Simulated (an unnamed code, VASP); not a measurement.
## Two plane-wave programs on LiSc

```
Li Sc
1.0
     3.43537    0.00000    0.00000
     0.00000    3.43537    0.00000
     0.00000    0.00000    3.59111
Li Sc
1 1
Direct
  0.00000 0.00000 0.00000
  0.50000 0.50000 0.50000
```

Change from the starting cell: z stretched by +3 % at fixed volume, PAW files.

Alike in both runs: task electric field gradients; functional PBE; k mesh 11 × 11 × 11; occupations fermi-dirac, width 0.05 eV; no spin polarisation.

```csv
,VASP,unnamed code
version,VASP 6.6.1,unnamed code
potentials or method,"VASP PAW PBE potentials, release 64 (Li_sv, Sc_sv)","PAW with the unnamed code's default frozen-core files, scalar-relativistic"
plane-wave cutoff (eV),520,420
valence electrons in the cell,14,14
```

|  | VASP | unnamed code | unnamed code less VASP |
| --- | --- | --- | --- |
| size of Vzz on the site where it differs most (V/Å²) | 2.1 | 2.1 | -0.04 |

Noted on VASP's run: the cutoff is under 1.25 times that of the potentials, so the pressure is a little rough.

Run times:

- unnamed code: 10 s of wall time on 1 thread of an AMD EPYC (Zen 3), started by `dft run input.yaml --threads 1 --pin off --max-ram 2048MiB --backend cpu --events-out ev --progress --plain --runs-dir out`.

Each run was timed once on a shared host, so it is rough. A time includes anything else that the run computed. The unnamed code was a development build. These times show the scale of the cost.
